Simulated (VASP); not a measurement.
# Si (P-1) in VASP: further runs

The runs below take Si through single point, with PBE+D3(BJ).

All numbers are computed with VASP 6.6.1; they aren't measurements. Logs are shortened: lines on timing, memory, paths and dates and some standing lists are left out, and cuts for length are marked.

### Step 1. The cell of the first run

The typed cell holds 12 atoms: a = 5.470 Å, b = 3.868 Å, c = 11.633 Å, α = 87.62°, β = 86.63°, γ = 90.00°.

### Step 2. Single point, PBE+D3(BJ)

Input file INCAR:

```
PREC     = Accurate       # precision mode
ENCUT    = 500            # plane-wave cutoff, eV
EDIFF    = 1E-6           # SCF threshold, eV
ISMEAR   = 0              # smearing method
SIGMA    = 0.05           # smearing width, eV
LREAL    = False          # projectors in reciprocal space
LASPH    = True           # aspherical terms in the spheres
NELM     = 120            # most SCF steps
ALGO     = Normal         # electronic algorithm
ISIF     = 2              # what is computed and relaxed
LWAVE    = False          # write WAVECAR
LCHARG   = False          # write CHGCAR
GGA      = PE             # functional
IVDW     = 12             # dispersion correction
NBANDS   = 36             # bands
GGA_COMPAT= False
```

Input file KPOINTS:

```
Automatic mesh
0
Gamma
  5 7 3
```

Input file POSCAR:

```
Si
1.0
    5.4695214896      0.0000000000      0.0000000000
    0.0000000000      2.7347607448     -2.7347607448
    0.6836901862      8.5461273276      7.8624371414
Si
12
Direct
    0.4687520833     -0.0312479167      0.2499833333
   -0.0520812500      0.4479187500      0.4166500000
    0.4270854167     -0.0729145833      0.5833166667
   -0.0937479167      0.4062520833      0.7499833333
    0.3854187500     -0.1145812500      0.9166500000
   -0.0104145833      0.4895854167      0.0833166667
    0.6979187500     -0.0520812500      0.4166500000
    0.1770854167      0.4270854167      0.5833166667
    0.6562520833     -0.0937479167      0.7499833333
    0.1354187500      0.3854187500      0.9166500000
    0.7395854167     -0.0104145833      0.0833166667
    0.2187520833      0.4687520833      0.2499833333
```

Potentials or basis: VASP PAW PBE potentials, release 64 (Si).

The run is started by

```bash
$ cat potpaw_PBE.64/Si/POTCAR > POTCAR
$ mpirun -np 1 vasp_std > vasp.out
```

OUTCAR:

```text
PREC = Accurate
   ENCUT = 500
   EDIFF = 1E-6
   ISMEAR = 0
   LREAL = False
   LASPH = True
   NELM = 120
   ISIF = 2
   GGA = PE
   IVDW = 12
 IVDW          = 12

 ion  position               nearest neighbor table
   1  0.469  0.969  0.250-  11 2.37  12 2.37  12 2.37   7 2.37
   2  0.948  0.448  0.417-   7 2.37   7 2.37  12 2.37   8 2.37
   3  0.427  0.927  0.583-   9 2.37   8 2.37   8 2.37   7 2.37
   4  0.906  0.406  0.750-   8 2.37   9 2.37   9 2.37  10 2.37
   5  0.385  0.885  0.917-  10 2.37  10 2.37   9 2.37  11 2.86
   6  0.990  0.490  0.083-  10 2.11  12 2.37  11 2.37  11 2.37
   7  0.698  0.948  0.417-   2 2.37   2 2.37   3 2.37   1 2.37
   8  0.177  0.427  0.583-   4 2.37   3 2.37   3 2.37   2 2.37
   9  0.656  0.906  0.750-   3 2.37   4 2.37   4 2.37   5 2.37
  10  0.135  0.385  0.917-   6 2.11   5 2.37   5 2.37   4 2.37
  11  0.740  0.990  0.083-   1 2.37   6 2.37   6 2.37   5 2.86
  12  0.219  0.469  0.250-   6 2.37   1 2.37   1 2.37   2 2.37

  LATTYP: Found a triclinic cell.
 ALAT       =     5.4695214896
 B/A-ratio  =     1.2247448714
 C/A-ratio  =     2.8325672984
 COS(alpha) =     0.0180158248
 COS(beta)  =     0.3971662035
 COS(gamma) =     0.8164965809

  Lattice vectors:

 A1 = (  -5.4695214896,   0.0000000000,   0.0000000000)
 A2 = (  -5.4695214896,   2.7347607448,  -2.7347607448)
 A3 = (  -6.1532116758, -14.0156488172,  -2.3929156518)

Analysis of symmetry for initial positions (statically):
=====================================================================
 Subroutine PRICEL returns:
 Original cell was already a primitive cell.

 Routine SETGRP: Setting up the symmetry group for a
 triclinic supercell.

 Subroutine GETGRP returns: Found  2 space group operations
 (whereof  1 operations were pure point group operations)
 out of a pool of  2 trial point group operations.

The static configuration has the point symmetry C_1 .
 The point group associated with its full space group is S_2 .

Analysis of symmetry for dynamics (positions and initial velocities):
=====================================================================
 Subroutine PRICEL returns:
 Original cell was already a primitive cell.

 Routine SETGRP: Setting up the symmetry group for a
 triclinic supercell.

 Subroutine GETGRP returns: Found  2 space group operations
 (whereof  1 operations were pure point group operations)
 out of a pool of  2 trial point group operations.

The dynamic configuration has the point symmetry C_1 .
 The point group associated with its full space group is S_2 .

 Subroutine INISYM returns: Found  2 space group operations
 (whereof  1 operations are pure point group operations),
 and found     1 'primitive' translations

----------------------------------------------------------------------------------------

                                     Primitive cell

  volume of cell :     245.4366

  direct lattice vectors                    reciprocal lattice vectors
     5.469521490  0.000000000  0.000000000     0.182831350 -0.007617973 -0.007617973
     0.000000000  2.734760745 -2.734760745     0.000000000  0.175213377 -0.190449323
     0.683690186  8.546127328  7.862437141     0.000000000  0.060943783  0.060943783

  length of vectors
     5.469521490  3.867535735 11.632783088     0.183148491  0.258786925  0.086187525

  position of ions in fractional coordinates (direct lattice)
     0.468752083  0.968752083  0.249983333
     0.947918750  0.447918750  0.416650000
     0.427085417  0.927085417  0.583316667
     0.906252083  0.406252083  0.749983333
     0.385418750  0.885418750  0.916650000
     0.989585417  0.489585417  0.083316667
     0.697918750  0.947918750  0.416650000
     0.177085417  0.427085417  0.583316667
     0.656252083  0.906252083  0.749983333
     0.135418750  0.385418750  0.916650000
     0.739585417  0.989585417  0.083316667
     0.218752083  0.468752083  0.249983333

  ion indices of the primitive-cell ions
   primitive index   ion index
                 1           1
                 2           2
                 3           3
                 4           4
                 5           5
                 6           6
                 7           7
                 8           8
                 9           9
                10          10
                11          11
                12          12

----------------------------------------------------------------------------------------

 KPOINTS: Automatic mesh

Automatic generation of k-mesh.
 Grid dimensions read from file:
 generate k-points for:    5    7    3

 Generating k-lattice:

  Cartesian coordinates                     Fractional coordinates (reciprocal lattice)
     0.036566270 -0.001523595 -0.001523595     0.200000000  0.000000000 -0.000000000
     0.000000000  0.025030482 -0.027207046     0.000000000  0.142857143  0.000000000
     0.000000000  0.020314594  0.020314594     0.000000000  0.000000000  0.333333333

  Length of vectors
     0.036629698  0.036969561  0.028729175

  Shift w.r.t. Gamma in fractional coordinates (k-lattice)
     0.000000000  0.000000000  0.000000000

 Subroutine IBZKPT returns following result:
 ===========================================

 Found     53 irreducible k-points:

 Following reciprocal coordinates:
            Coordinates               Weight
  0.000000  0.000000  0.000000      1.000000
  0.200000  0.000000 -0.000000      2.000000
  0.400000  0.000000 -0.000000      2.000000
  0.000000  0.142857  0.000000      2.000000
  0.200000  0.142857 -0.000000      2.000000
  0.400000  0.142857  0.000000      2.000000
[... 16 lines left out ...]
 -0.200000  0.000000  0.333333      2.000000
  0.000000  0.142857  0.333333      2.000000
 [... further k-points ...]
   k-points           NKPTS =     53   k-points in BZ     NKDIM =     53   number of bands    NBANDS=     36
   number of dos      NEDOS =    301   number of ions     NIONS =     12
   total plane-waves  NPLWV = 100800
   dimension x,y,z NGX =    40 NGY =   28 NGZ =   90
   dimension x,y,z NGXF=    80 NGYF=   56 NGZF=  180
   ions per type =              12
   NGX,Y,Z   is equivalent  to a cutoff of  12.16, 12.04, 12.86 a.u.
   NGXF,Y,Z  is equivalent  to a cutoff of  24.32, 24.07, 25.72 a.u.
 SYSTEM =  unknown system
   PREC   = accura    normal or accurate (medium, high low for compatibility)
   ISTART =      0    job   : 0-new  1-cont  2-samecut
   ICHARG =      2    charge: 1-file 2-atom 10-const
   ISPIN  =      1    spin polarized calculation?
   LNONCOLLINEAR =      F non collinear calculations
   LSORBIT =      F    spin-orbit coupling
   LASPH  =      T    aspherical Exc in radial PAW
   ENCUT  =  500.0 eV  36.75 Ry    6.06 a.u.   9.97  7.05 21.21*2*pi/ulx,y,z
   NELM   =    120;   NELMIN=  2; NELMDL= -5     # of ELM steps
   EDIFF  = 0.1E-05   stopping-criterion for ELM
   LREAL  =      F    real-space projection
   EDIFFG = 0.1E-04   stopping-criterion for IOM
   NSW    =      0    number of steps for IOM
   IBRION =     -1    ionic relax: 0-MD 1-quasi-New 2-CG
   NFREE  =      0    steps in history (QN), initial steepest desc. (CG)
   ISIF   =      2    stress and relaxation
   ISYM   =      2    0-nonsym 1-usesym 2-fastsym
   POTIM  = 0.5000    time-step for ionic-motion
   TEBEG  =    0.0;   TEEND  =   0.0 temperature during run
   PSTRESS=    0.0 pullay stress
   NELECT =      48.0000    total number of electrons
   NUPDOWN=      -1.0000    fix difference up-down
   EMIN   =  10.00;   EMAX   =-10.00  energy-range for DOS
   EFERMI =   0.00;   METHOD = LEGACY
   ISMEAR =     0;   SIGMA  =   0.05  broadening in eV -4-tet -1-fermi 0-gaus
   EFERMI_NEDOS =   21; number of points for ismear=-14 and -15
   IALGO  =     38    algorithm
   IMIX   =      4    mixing-type and parameters
     AMIX     =   0.40;   BMIX     =  1.00
     AMIX_MAG =   1.60;   BMIX_MAG =  1.00
  volume/ion in A,a.u.               =      20.45       138.02
  Fermi-wavevector in a.u.,A,eV,Ry     =   0.950259  1.795730 12.285964  0.902993
  Thomas-Fermi vector in A             =   2.078619
   LORBIT       =      0    0 simple, 1 ext, 2 COOP (PROOUT), +10 PAW based schemes
   GGA     = PE    functional components
   LHFCALC =     F    Hartree Fock is set to
   AEXX    =    0.0000 exact exchange contribution
   IVDW    =    12    specifies the selected vdW correction
   LEPSILON=     F    determine dielectric tensor
   LRPA    =     F    only Hartree local field effects (RPA)
 non-spin polarized calculation
 Gauss-broadening in eV      SIGMA  =   0.05
  energy-cutoff  :      500.00
  volume of cell :      245.44
 maximum number of plane-waves:      6258
   NGX = 19   NGY = 15   NGZ = 43

 number of electron      47.9999998 magnetization

 Free energy of the ion-electron system (eV)
  ---------------------------------------------------
  ext. energy  EPLUGINS =         0.00000000
  ---------------------------------------------------
  free energy    TOTEN  =       -63.57052257 eV

  energy without entropy =      -63.56903690  energy(sigma->0) =      -63.56977973

 E-fermi :   5.7013     XC(G=0):  -9.3363

 val. band max:        5.6789588444   @ k =   0.0000  -0.4286   0.3333
 cond. band min:       5.7424239301   @ k =   0.0000   0.4286   0.3333
 fundamental gap:      0.0634650857
 Fermi energy:         5.7012549659

 k-point     1 :       0.0000    0.0000    0.0000
  band No.  band energies     occupation
      1      -6.3012      2.00000
      2      -5.4410      2.00000
      3      -5.2779      2.00000
      4      -3.1985      2.00000
      5      -2.9984      2.00000
      6      -2.1312      2.00000
[... 28 lines left out ...]
     35       9.0629      0.00000
     36       9.3803      0.00000
[... 866 lines left out ...]
      6      -2.0780      2.00000
[... 28 lines left out ...]
     35       9.5230      0.00000
     36       9.6450      0.00000

 [... further k-points ...]

------------------------ aborting loop because EDIFF is reached ----------------------------------------

 Edisp (eV)   -3.77668

 E8    (eV) :    -1.5636

  FORCE on cell =-STRESS in cart. coord.  units (eV):
  Direction    XX          YY          ZZ          XY          YZ          ZX
  --------------------------------------------------------------------------------------
  -------------------------------------------------------------------------------------
  Total      -1.90640    -1.84082     1.58206    -4.35069     2.50500    -4.30876
  in kB     -12.44472   -12.01666    10.32745   -28.40070    16.35228   -28.12700
  external pressure =       -4.71 kB  Pullay stress =        0.00 kB

 VOLUME and BASIS-vectors are now :
 -----------------------------------------------------------------------------
  energy-cutoff  :      500.00
  volume of cell :      245.44
      direct lattice vectors                 reciprocal lattice vectors
     5.469521490  0.000000000  0.000000000     0.182831350 -0.007617973 -0.007617973
     0.000000000  2.734760745 -2.734760745     0.000000000  0.175213377 -0.190449323
     0.683690186  8.546127328  7.862437141     0.000000000  0.060943783  0.060943783

 POSITION                                       TOTAL-FORCE (eV/Angst)
 -----------------------------------------------------------------------------------
      2.73476      4.78569     -0.68383         0.027415     -0.099972      0.105903
      5.46952      4.78569      2.05093        -0.167217     -0.046131     -0.019653
      2.73476      7.52046      2.05093         0.100724     -0.026628     -0.029063
      5.46952      7.52046      4.78569        -0.212147      0.021665     -0.092790
      2.73476     10.25522      4.78569         1.250229      0.110684     -0.453204
      5.46952      2.05093     -0.68383        -1.869920      2.229115      1.735170
      4.10214      6.15307      0.68355        -0.100724      0.026628      0.029063
      1.36738      6.15307      3.41831         0.167217      0.046131      0.019653
      4.10214      8.88784      3.41831        -0.027415      0.099972     -0.105903
      1.36738      8.88784      6.15307         1.869920     -2.229115     -1.735170
      4.10214      3.41831     -2.05121        -1.250229     -0.110684      0.453204
      1.36738      3.41831      0.68355         0.212147     -0.021665      0.092790
 -----------------------------------------------------------------------------------
    total drift:                               -0.000000     -0.000000     -0.000000

  FREE ENERGIE OF THE ION-ELECTRON SYSTEM (eV)
  ---------------------------------------------------
  free  energy   TOTEN  =       -67.3472020314 eV

  energy  without entropy=      -67.3457163655  energy(sigma->0) =      -67.34645920
```

Run time: 9.3 min. Hardware: 1 thread of Oxide Virtual Turin-like, shared host; peak memory 0.44 GiB.

Results:

* Free energy: -67.3472 eV
* Pressure: -0.5 GPa
* Largest force: 3.388 eV/Å
* Band gap on the k mesh: zero (bands 24 and 25 overlap by 0.32 eV)
* Dispersion energy per atom: -0.315 eV

Forces on the atoms (eV/Å):
```
Si   0.027 -0.100  0.106
Si  -0.167 -0.046 -0.020
Si   0.101 -0.027 -0.029
Si  -0.212  0.022 -0.093
Si   1.250  0.111 -0.453
Si  -1.870  2.229  1.735
Si  -0.101  0.027  0.029
Si   0.167  0.046  0.020
Si  -0.027  0.100 -0.106
Si   1.870 -2.229 -1.735
Si  -1.250 -0.111  0.453
Si   0.212 -0.022  0.093
```

Stress tensor (GPa, compression positive):
```
-1.24 -2.84 -2.81
-2.84 -1.20  1.64
-2.81  1.64  1.03
```

Levels at points of the mesh, in eV from the Fermi level:
| k point | band 22 | band 23 | band 24 | band 25 | band 26 | band 27 |
| --- | --- | --- | --- | --- | --- | --- |
| (0.00, 0.00, 0.00) | -0.24 | -0.16 | 0.30 | 0.55 | 0.73 | 1.44 |

Caveat: three body term missing; semilocal functionals underestimate gaps, and a narrow one can read as zero; forces of over 1 eV/Å act on the atoms, so gaps and moduli don't describe the material at rest.

[end of part 1 of 2]

The gap in the log of VASP goes by the Fermi energy; the results here count the filled bands.